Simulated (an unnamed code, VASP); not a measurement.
## PtS2: VASP beside the unnamed code

```xyz
3
Lattice="3.6830 0.0000 0.0000 -1.8415 3.1896 0.0000 0.0000 0.0000 30.8255" Properties=species:S:1:pos:R:3 pbc="T T T"
S     1.8415    1.0632   14.1492
S     0.0000    2.1264   16.6762
Pt    0.0000    0.0000   15.4127
```

Alike in both runs: task single point; functional PBE; dispersion D3(BJ); k mesh 9 × 9 × 1; occupations gaussian, width 0.02 eV; no spin polarisation.

```csv
,VASP,unnamed code
version,VASP 6.6.1,unnamed code
potentials or method,"VASP PAW PBE potentials, release 64 (S, Pt)","scalar-relativistic, plane waves, PAW"
plane-wave cutoff (eV),520,420
valence electrons in the cell,22,30
```

```tsv
	VASP	unnamed code	unnamed code less VASP
gap on the k mesh at the Fermi level (eV)	1.66	1.66	+0.001
least direct gap on the mesh (eV)	1.70	1.70	-0.001
rms of the force components (eV/Å)	0.514	0.501	-0.0136
```

VASP's potentials hold 22 valence electrons a cell and the unnamed code's 30, so a difference there can come from the potentials and not from the codes.

Spin-orbit coupling is off throughout.

Run times:

|  | VASP | unnamed code |
| --- | --- | --- |
| wall time | not given | 5.5 s |
| run on | 1 core | 1 thread |
| processor | Intel Xeon Platinum 8559C (Emerald Rapids) | Arm Neoverse V1 |
| launch command | `mpirun -np 1 vasp_std > vasp.out` | `dft run input.yaml --threads 1 --pin off --max-ram 3072MiB --backend cpu --events-out ev --progress --plain --runs-dir out` |

Each time is that of a single run on a shared host, so it is rough. A time includes anything else that the run computed. The unnamed code was a development build. These times show the scale of the cost.
